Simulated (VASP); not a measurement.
A run of VASP 6.6.1 is set up as follows.

INCAR

```
SYSTEM = W
  ALGO = Normal
  EDIFF = 1E-6
  ENCUT = 500
  GGA_COMPAT = .False.
  ISIF = 2
  ISMEAR = -1
  LASPH = .True.
  LCHARG = .True.
  LELF = .True.
  LREAL = .False.
  LVHAR = .True.
  LWAVE = .False.
  NBANDS = 13
  NELM = 120
  PREC = Accurate
  SIGMA = 0.05
```

Contents of KPOINTS:

```
k-points
0
Gamma
  17 17 17
  0 0 0
```

Contents of POSCAR:

```
W
1.0
   -1.5675081171      1.5675081171      1.5675081171
    1.5675081171     -1.5675081171      1.5675081171
    1.5675081171      1.5675081171     -1.5675081171
W
1
Direct
    0.0000000000      0.0000000000      0.0000000000
```

Potentials or basis: VASP PAW LDA potentials, release 64 (W_sv).

The run is started by

```sh
$ cat potpaw_LDA.64/W_sv/POTCAR > POTCAR
$ mpirun -np 1 vasp_std > vasp.out
```

Question: What does it give for the band gap on the k mesh?

Answer: Zero (bands 7 and 8 overlap by 6.24 eV).

Question: Estimate the pressure.

Answer: 1.8 GPa.

Caveat: spin-orbit coupling is left out, which moves the levels of the heavy elements.

Run time: the LDA single point behind this needed 25 s on one MPI rank of Intel Xeon (Emerald Rapids). The host was shared with other jobs, which can slow a run.
